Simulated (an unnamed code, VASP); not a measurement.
**FeNi2 in VASP and in the unnamed code**

Contents of INCAR:

```
  PREC = Accurate
  ENCUT = 690
  EDIFF = 1E-6
  ISMEAR = 0
  SIGMA = 0.1
  LREAL = False
  LASPH = True
  NELM = 200
  ALGO = Normal
  ISIF = 2
  LWAVE = False
  LCHARG = True
  ISPIN = 2
  MAGMOM = 4 2 2
  LORBIT = 11
  LMAXMIX = 4
  GGA = PE
  LELF = True
  LVHAR = True
  NBANDS = 37
  GGA_COMPAT = False
```

File KPOINTS:

```
Automatic mesh
0
Gamma
  6 6 4
```

The input POSCAR:

```
FeNi2
1.0
    1.8492810700     -2.1504505300      0.0000000000
    1.8492810700      2.1504505300      0.0000000000
    0.0000000000      0.0000000000      3.8529053600
Fe Ni
1 2
Direct
    0.0000000000      0.0000000000      0.5000000000
    0.0000000000      0.0000000000      0.0000000000
    0.5000000000      0.5000000000      0.0000000000
```

Input for the unnamed code:

```yaml
crystal:
  lattice:
    - [1.84928107, -2.15045053, 0.0]
    - [1.84928107, 2.15045053, 0.0]
    - [0.0, 0.0, 3.85290536]
  atoms:
    - { symbol: Fe, position: [0.0, 0.0, 0.5], spin: 4.0 }
    - { symbol: Ni, position: [0.0, 0.0, 0.0], spin: 2.0 }
    - { symbol: Ni, position: [0.5, 0.5, 0.0], spin: 2.0 }
basis:
  ecutwfc: 420
kpoints:
  mp_grid: { grid: [6, 6, 4] }
hamiltonian:
  xc: pbe
scf:
  occupations: { method: gaussian, width: 0.1 }
  lower_state_search: "off"
output:
  forces: true
  stress: true
  eigenvalues: true
  populations: true
magnetization:
  spin_polarized: true
```

Alike in both runs: task single point; functional PBE; k mesh 6 × 6 × 4; occupations gaussian, width 0.1 eV; collinear spin.

```csv
,VASP,unnamed code
version,VASP 6.6.1,unnamed code
potentials or method,"VASP PAW PBE potentials, release 64 (Fe_sv, Ni_sv_GW)","scalar-relativistic, plane waves, PAW"
plane-wave cutoff (eV),690,420
valence electrons in the cell,52,52
```

|  | VASP | unnamed code | unnamed code less VASP |
| --- | --- | --- | --- |
| gap on the k mesh at the Fermi level (eV) | none | none | - |
| net moment per atom (μB) | 1.14 | 1.13 | -0.006 |
| size of the moment on the site where the two differ most (μB) | 2.36 | 2.23 | -0.130 |

Site moments also hang on the region over which each program counts them. A gap of «none» marks a metal or a gap that the smearing closes.

The k mesh is coarse, so the values compare programs but aren't converged.

Time and hardware:

|  | VASP | unnamed code |
| --- | --- | --- |
| wall time | not given | 2.6 s |
| run on | 1 core | 4 threads |
| processor | Intel Xeon Platinum 8488C (Sapphire Rapids) | Arm Neoverse V1 |
| launch command | `mpirun -np 1 vasp_std > vasp.out` | `dft run input.yaml --threads 4 --pin off --max-ram 8192MiB --backend cpu --events-out ev --progress --plain --runs-dir out` |

Each time is that of a single run on a host shared with other jobs, which can slow it. A time includes anything else that the run computed. The unnamed code was a development build. These times show the scale of the cost.
